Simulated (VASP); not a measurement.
# OsBr3 (P6/mmm) in VASP: single point with PBE

Aim: the single point of OsBr3 with PBE.

Everything below comes from runs of VASP 6.6.1. Logs are shortened: lines on timing, memory, paths and dates and some standing lists are left out, and cuts for length are marked.

## (1) The cell of the first run

The structure is hexagonal, space group P6/mmm (No. 191). The conventional cell has a = 4.893 Å, b = 4.893 Å, c = 5.164 Å, α = 90.00°, β = 90.00°, γ = 120.00°. Within 3.4 Å of Os (site symmetry 6/mmm) lie 8 Br at 2.58 to 2.82 Å. Br (site symmetry 6/mmm) has 2 Os at 2.58 Å within 3.4 Å. Within 3.9 Å of Br (site symmetry -6m2) lie 3 Os at 2.82 Å and 9 Br at 2.82 to 3.83 Å.

## (2) Single point, PBE, collinear spin

File INCAR:

```
ALGO = Normal
EDIFF = 1E-6
ENCUT = 600
GGA = PE
GGA_COMPAT = F
ISIF = 2
ISMEAR = 0
ISPIN = 2
LASPH = T
LCHARG = F
LMAXMIX = 4
LORBIT = 11
LREAL = F
LWAVE = F
MAGMOM = 1 0 0 0
NBANDS = 26
NELM = 200
PREC = Accurate
SIGMA = 0.1
```

File KPOINTS:

```
k-points
0
Gamma
  6 6 4
```

File POSCAR:

```
OsBr3
1.0
    4.8925333255      0.0000000000      0.0000000000
   -2.4462666627      4.2370581488      0.0000000000
    0.0000000000      0.0000000000      5.1635612216
Os Br
1 3
Direct
    0.0000000000      0.0000000000      0.0000000000
    0.0000000000      0.0000000000      0.5000000000
    0.3333333333      0.6666666667      0.0000000000
    0.6666666667      0.3333333333      0.0000000000
```

Potentials or basis: VASP PAW PBE potentials, release 64 (Os, Br).

On the command line:

```sh
> cat potpaw_PBE.64/Os/POTCAR potpaw_PBE.64/Br/POTCAR > POTCAR
> mpirun -np 1 vasp_std > vasp.out
```

OUTCAR:

```text
EDIFF = 1E-6
   ENCUT = 600
   GGA = PE
   ISIF = 2
   ISMEAR = 0
   ISPIN = 2
   LASPH = T
   LORBIT = 11
   LREAL = F
   NELM = 200
   PREC = Accurate

 ion  position               nearest neighbor table
   1  0.000  0.000  0.000-   2 2.58   2 2.58   4 2.82   3 2.82   4 2.82   3 2.82   4 2.82   3 2.82

   2  0.000  0.000  0.500-   1 2.58   1 2.58
   3  0.333  0.667  0.000-   1 2.82   1 2.82   1 2.82
   4  0.667  0.333  0.000-   1 2.82   1 2.82   1 2.82

  LATTYP: Found a hexagonal cell.
 ALAT       =     4.8925333255
 C/A-ratio  =     1.0553962289

  Lattice vectors:

 A1 = (   4.8925333255,   0.0000000000,   0.0000000000)
 A2 = (  -2.4462666627,   4.2370581488,   0.0000000000)
 A3 = (   0.0000000000,   0.0000000000,   5.1635612216)

Analysis of symmetry for initial positions (statically):
=====================================================================
 Subroutine PRICEL returns:
 Original cell was already a primitive cell.

 Routine SETGRP: Setting up the symmetry group for a
 hexagonal supercell.

 Subroutine GETGRP returns: Found 24 space group operations
 (whereof 24 operations were pure point group operations)
 out of a pool of 24 trial point group operations.

The static configuration has the point symmetry D_6h.

Analysis of symmetry for dynamics (positions and initial velocities):
=====================================================================
 Subroutine PRICEL returns:
 Original cell was already a primitive cell.

 Routine SETGRP: Setting up the symmetry group for a
 hexagonal supercell.

 Subroutine GETGRP returns: Found 24 space group operations
 (whereof 24 operations were pure point group operations)
 out of a pool of 24 trial point group operations.

The dynamic configuration has the point symmetry D_6h.

Analysis of structural, dynamic, and magnetic symmetry:
=====================================================================
 Subroutine PRICEL returns:
 Original cell was already a primitive cell.

 Routine SETGRP: Setting up the symmetry group for a
 hexagonal supercell.

 Subroutine GETGRP returns: Found 24 space group operations
 (whereof 24 operations were pure point group operations)
 out of a pool of 24 trial point group operations.

The overall configuration has the point symmetry D_6h.

 Subroutine INISYM returns: Found 24 space group operations
 (whereof 24 operations are pure point group operations),
 and found     1 'primitive' translations

----------------------------------------------------------------------------------------

                                     Primitive cell

  volume of cell :     107.0404

  direct lattice vectors                    reciprocal lattice vectors
     4.892533325  0.000000000  0.000000000     0.204393089  0.118006405  0.000000000
    -2.446266663  4.237058149  0.000000000     0.000000000  0.236012810  0.000000000
     0.000000000  0.000000000  5.163561222     0.000000000  0.000000000  0.193664790

  length of vectors
     4.892533325  4.892533326  5.163561222     0.236012810  0.236012810  0.193664790

  position of ions in fractional coordinates (direct lattice)
     0.000000000  0.000000000  0.000000000
     0.000000000  0.000000000  0.500000000
     0.333333333  0.666666667  0.000000000
     0.666666667  0.333333333  0.000000000

  ion indices of the primitive-cell ions
   primitive index   ion index
                 1           1
                 2           2
                 3           3
                 4           4

----------------------------------------------------------------------------------------

 KPOINTS: k-points

Automatic generation of k-mesh.
 Grid dimensions read from file:
 generate k-points for:    6    6    4

 Generating k-lattice:

  Cartesian coordinates                     Fractional coordinates (reciprocal lattice)
     0.034065515  0.019667734  0.000000000     0.166666667 -0.000000000  0.000000000
     0.000000000  0.039335468  0.000000000     0.000000000  0.166666667  0.000000000
     0.000000000  0.000000000  0.048416198     0.000000000  0.000000000  0.250000000

  Length of vectors
     0.039335468  0.039335468  0.048416198

  Shift w.r.t. Gamma in fractional coordinates (k-lattice)
     0.000000000  0.000000000  0.000000000

 Subroutine IBZKPT returns following result:
 ===========================================

 Found     21 irreducible k-points:

 Following reciprocal coordinates:
            Coordinates               Weight
  0.000000  0.000000  0.000000      1.000000
  0.166667 -0.000000  0.000000      6.000000
  0.333333 -0.000000  0.000000      6.000000
  0.500000 -0.000000  0.000000      3.000000
  0.166667  0.166667  0.000000      6.000000
  0.333333  0.166667  0.000000     12.000000
[... 13 lines left out ...]
  0.333333  0.166667  0.500000     12.000000
  0.333333  0.333333  0.500000      2.000000
   k-points           NKPTS =     21   k-points in BZ     NKDIM =     21   number of bands    NBANDS=     26
   number of dos      NEDOS =    301   number of ions     NIONS =      4
   total plane-waves  NPLWV =  67200
   dimension x,y,z NGX =    40 NGY =   40 NGZ =   42
   dimension x,y,z NGXF=    80 NGYF=   80 NGZF=   84
   ions per type =               1   3
   NGX,Y,Z   is equivalent  to a cutoff of  13.59, 13.59, 13.52 a.u.
   NGXF,Y,Z  is equivalent  to a cutoff of  27.18, 27.18, 27.04 a.u.
 SYSTEM =  unknown system
   PREC   = accura    normal or accurate (medium, high low for compatibility)
   ISTART =      0    job   : 0-new  1-cont  2-samecut
   ICHARG =      2    charge: 1-file 2-atom 10-const
   ISPIN  =      2    spin polarized calculation?
   LNONCOLLINEAR =      F non collinear calculations
   LSORBIT =      F    spin-orbit coupling
   LASPH  =      T    aspherical Exc in radial PAW
   ENCUT  =  600.0 eV  44.10 Ry    6.64 a.u.   9.77  9.77 10.31*2*pi/ulx,y,z
   NELM   =    200;   NELMIN=  2; NELMDL= -5     # of ELM steps
   EDIFF  = 0.1E-05   stopping-criterion for ELM
   LREAL  =      F    real-space projection
   EDIFFG = 0.1E-04   stopping-criterion for IOM
   NSW    =      0    number of steps for IOM
   IBRION =     -1    ionic relax: 0-MD 1-quasi-New 2-CG
   NFREE  =      0    steps in history (QN), initial steepest desc. (CG)
   ISIF   =      2    stress and relaxation
   ISYM   =      2    0-nonsym 1-usesym 2-fastsym
   POTIM  = 0.5000    time-step for ionic-motion
   TEBEG  =    0.0;   TEEND  =   0.0 temperature during run
   PSTRESS=    0.0 pullay stress
   NELECT =      29.0000    total number of electrons
   NUPDOWN=      -1.0000    fix difference up-down
   EMIN   =  10.00;   EMAX   =-10.00  energy-range for DOS
   EFERMI =   0.00;   METHOD = LEGACY
   ISMEAR =     0;   SIGMA  =   0.10  broadening in eV -4-tet -1-fermi 0-gaus
   EFERMI_NEDOS =   21; number of points for ismear=-14 and -15
   IALGO  =     38    algorithm
   IMIX   =      4    mixing-type and parameters
     AMIX     =   0.40;   BMIX     =  1.00
     AMIX_MAG =   1.60;   BMIX_MAG =  1.00
  volume/ion in A,a.u.               =      26.76       180.59
  Fermi-wavevector in a.u.,A,eV,Ry     =   1.059315  2.001814 15.267744  1.122148
  Thomas-Fermi vector in A             =   2.194656
   LORBIT       =     11    0 simple, 1 ext, 2 COOP (PROOUT), +10 PAW based schemes
   GGA     = PE    functional components
   LHFCALC =     F    Hartree Fock is set to
   AEXX    =    0.0000 exact exchange contribution
   IVDW    =     0    specifies the selected vdW correction
   LEPSILON=     F    determine dielectric tensor
   LRPA    =     F    only Hartree local field effects (RPA)
 spin polarized calculation
 Gauss-broadening in eV      SIGMA  =   0.10
  energy-cutoff  :      600.00
  volume of cell :      107.04
 maximum number of plane-waves:      3602
 NGX is ok and might be reduce to    40

 number of electron      29.0000000 magnetization       0.1974329

 Free energy of the ion-electron system (eV)
  ---------------------------------------------------
  ext. energy  EPLUGINS =         0.00000000
  ---------------------------------------------------
  free energy    TOTEN  =       -13.50977414 eV

  energy without entropy =      -13.48845450  energy(sigma->0) =      -13.49911432

 E-fermi :   2.5954     XC(G=0):  -9.0564

 val. band max:        2.5839934454   @ k =   0.3333  -0.0000   0.0000
 cond. band min:       2.6054928914   @ k =   0.1667   0.1667   0.5000
 fundamental gap:      0.0214994460
 Fermi energy:         2.5954301195

 spin component 1

 k-point     1 :       0.0000    0.0000    0.0000
  band No.  band energies     occupation
      1     -14.5266      1.00000
      2     -12.5027      1.00000
      3     -11.7923      1.00000
      4      -4.0019      1.00000
      5      -4.0019      1.00000
      6      -2.4241      1.00000
[... 18 lines left out ...]
     25      11.9211      0.00000
     26      12.8187      0.00000
[... 556 lines left out ...]
      3     -12.3284      1.00000
      4      -5.1386      1.00000
      5      -3.0158      1.00000
      6      -1.8811      1.00000
[... 18 lines left out ...]
     25      13.2043      0.00000
     26      13.2058      0.00000
 Fermi energy:         2.5954301195

 spin component 2

 k-point     1 :       0.0000    0.0000    0.0000
  band No.  band energies     occupation
      1     -14.5263      1.00000
      2     -12.4746      1.00000
      3     -11.7944      1.00000
      4      -3.9881      1.00000
      5      -3.9881      1.00000
      6      -2.4209      1.00000
[... 18 lines left out ...]
     25      11.9459      0.00000
     26      12.8229      0.00000
[... 557 lines left out ...]
      4      -5.1269      1.00000
      5      -2.9948      1.00000
      6      -1.8490      1.00000
[... 18 lines left out ...]
     25      13.2171      0.00000
     26      13.2196      0.00000

------------------------ aborting loop because EDIFF is reached ----------------------------------------

  FORCE on cell =-STRESS in cart. coord.  units (eV):
  Direction    XX          YY          ZZ          XY          YZ          ZX
  --------------------------------------------------------------------------------------
  -------------------------------------------------------------------------------------
  Total        0.5341854      0.5341854     -3.1678147      0.0000000      0.0000000      0.0000000
  in kB        7.9956729      7.9956729    -47.4157698      0.0000000      0.0000000      0.0000000
  external PRESSURE =     -10.4748080 kB  Pullay stress =       0.0000000 kB

 VOLUME and BASIS-vectors are now :
 -----------------------------------------------------------------------------
  energy-cutoff  :      600.00
  volume of cell :      107.04
      direct lattice vectors                 reciprocal lattice vectors
     4.892533325  0.000000000  0.000000000     0.204393089  0.118006405  0.000000000
    -2.446266663  4.237058149  0.000000000     0.000000000  0.236012810  0.000000000
     0.000000000  0.000000000  5.163561222     0.000000000  0.000000000  0.193664790

 POSITION                                       TOTAL-FORCE (eV/Angst)
 -----------------------------------------------------------------------------------
      0.00000      0.00000      0.00000         0.000000      0.000000     -0.000000
      0.00000      0.00000      2.58178         0.000000      0.000000     -0.000000
     -0.00000      2.82471      0.00000         0.000000      0.000000      0.000000
      2.44627      1.41235      0.00000        -0.000000      0.000000     -0.000000
 -----------------------------------------------------------------------------------
    total drift:                                0.000000     -0.000000      0.000000

  FREE ENERGIE OF THE ION-ELECTRON SYSTEM (eV)
  ---------------------------------------------------
  free  energy   TOTEN  =       -13.5097741378 eV

  energy  without entropy=      -13.4884545050  energy(sigma->0) =      -13.49911432

 total charge

# of ion       s       p       d       tot
------------------------------------------
    1        0.385   0.310   5.949   6.645
    2        1.614   3.158   0.047   4.819
    3        1.651   3.089   0.054   4.794
    4        1.651   3.089   0.054   4.794
--------------------------------------------------
tot          5.301   9.647   6.105  21.052

 magnetization (x)

# of ion       s       p       d       tot
------------------------------------------
    1        0.004   0.001   0.155   0.159
    2        0.001   0.027  -0.000   0.028
    3        0.001  -0.002   0.000  -0.002
    4        0.001  -0.002   0.000  -0.002
--------------------------------------------------
tot          0.006   0.023   0.155   0.183
```

It took 3.7 min on 1 thread of Intel Xeon Platinum 8259CL at 2.50GHz (Skylake/Cascade Lake), shared host; peak memory 0.35 GiB.

What came out:

```yaml
Free_energy: -13.5098 eV
Pressure: -1.0 GPa
Net_moment: 0.20 μB per cell
Site_moments: Os +0.16; Br +0.03, -0.00 (each value once) μB
Valence_electrons_inside_the_program's_atomic_spheres: Os 6.64; Br 4.82, 4.79 (each value once)
```

Stress tensor (GPa, compression positive):
```
 0.80  0.00  0.00
 0.00  0.80  0.00
 0.00  0.00 -4.74
```

Levels at points of the mesh, in eV from the Fermi level:
Spin up:
| k point | band 11 | band 12 | band 13 | band 14 | band 15 | band 16 | band 17 | band 18 | band 19 | band 20 |
| --- | --- | --- | --- | --- | --- | --- | --- | --- | --- | --- |
| (0.00, 0.00, 0.00) | -1.64 | -1.64 | -1.46 | -1.46 | -0.69 | 0.61 | 0.61 | 0.98 | 4.42 | 8.08 |
| (0.50, 0.00, 0.00) | -2.36 | -2.02 | -1.55 | -1.24 | -0.43 | -0.39 | 1.80 | 2.90 | 6.13 | 6.93 |
| (0.00, 0.00, 0.50) | -2.68 | -1.82 | -0.08 | 0.06 | 0.06 | 0.61 | 0.61 | 6.04 | 6.46 | 6.46 |
| (0.50, 0.00, 0.50) | -2.24 | -1.80 | -1.23 | 0.02 | 0.08 | 1.80 | 1.83 | 5.90 | 6.15 | 6.27 |
Spin down:
| k point | band 11 | band 12 | band 13 | band 14 | band 15 | band 16 | band 17 | band 18 | band 19 | band 20 |
| --- | --- | --- | --- | --- | --- | --- | --- | --- | --- | --- |
| (0.00, 0.00, 0.00) | -1.62 | -1.62 | -1.35 | -1.35 | -0.62 | 0.69 | 0.69 | 1.04 | 4.43 | 8.09 |
| (0.50, 0.00, 0.00) | -2.32 | -2.02 | -1.43 | -1.15 | -0.33 | -0.33 | 1.84 | 2.94 | 6.14 | 6.95 |
| (0.00, 0.00, 0.50) | -2.68 | -1.82 | -0.02 | 0.17 | 0.17 | 0.70 | 0.70 | 6.09 | 6.46 | 6.46 |
| (0.50, 0.00, 0.50) | -2.24 | -1.77 | -1.14 | 0.13 | 0.19 | 1.85 | 1.88 | 5.92 | 6.17 | 6.32 |

Caveat: the stress differs along the axes, from -5 to 1 GPa; a moment this small can come from the mesh or the smearing; spin-orbit coupling is left out, which moves the levels of the heavy elements.
